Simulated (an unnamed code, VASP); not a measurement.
**HfAl2N3: VASP beside the unnamed code**

```
Hf Al N
1.0
     3.39803    0.00000    0.00000
    -1.69902    2.94278    0.00000
     0.00000    0.00000   16.34709
Hf Al N
2 4 6
Direct
  0.66667 0.33333 0.83310
  0.33333 0.66667 0.99976
  0.66667 0.33333 0.16643
  0.66667 0.33333 0.49976
  0.33333 0.66667 0.33310
  0.33333 0.66667 0.66643
  0.66667 0.33333 0.29357
  0.66667 0.33333 0.62690
  0.66667 0.33333 0.96024
  0.33333 0.66667 0.12690
  0.33333 0.66667 0.46024
  0.33333 0.66667 0.79357
```

Alike in both runs: task relaxation of cell and atoms; functional PBE; k mesh 6 × 6 × 1; occupations gaussian, width 0.1 eV; no spin polarisation.

```csv
,VASP,unnamed code
version,VASP 6.6.1,unnamed code
potentials or method,"VASP PAW PBE potentials, release 64 (Hf_pv, Al, N)","scalar-relativistic, plane waves, PAW"
plane-wave cutoff (eV),600,420
valence electrons in the cell,62,94
```

The unnamed code gave:

* gap on the k mesh at the Fermi level, each at its own relaxed structure (eV): none
* relaxed volume (Å³/atom): 12.13
* relaxed length of the cell vector where the two differ most in proportion (Å): 3.243

**Question.** What did VASP give for the same quantities?

**Answer.** gap on the k mesh at the Fermi level, each at its own relaxed structure (eV): none; relaxed volume (Å³/atom): 12.07; relaxed length of the cell vector where the two differ most in proportion (Å): 3.237.

A gap of «none» marks a metal or a gap that the smearing closes. VASP's potentials hold 62 valence electrons a cell and the unnamed code's 94, so a difference there can come from the potentials and not from the codes.

The k mesh is coarse, so the values compare programs but aren't converged. Neither program's run includes spin-orbit coupling.

Run times:

- unnamed code: 108 s of wall time on 1 thread of an Intel Xeon at 2.5 GHz (Skylake/Cascade Lake), started by `dft run input.yaml --threads 1 --pin off --max-ram 2560MiB --backend cpu --events-out ev --progress --plain --runs-dir out`.

Each run was timed once on a shared host, so it is rough. The unnamed code's time covers its whole relaxation, of 8 steps. The unnamed code was a development build.
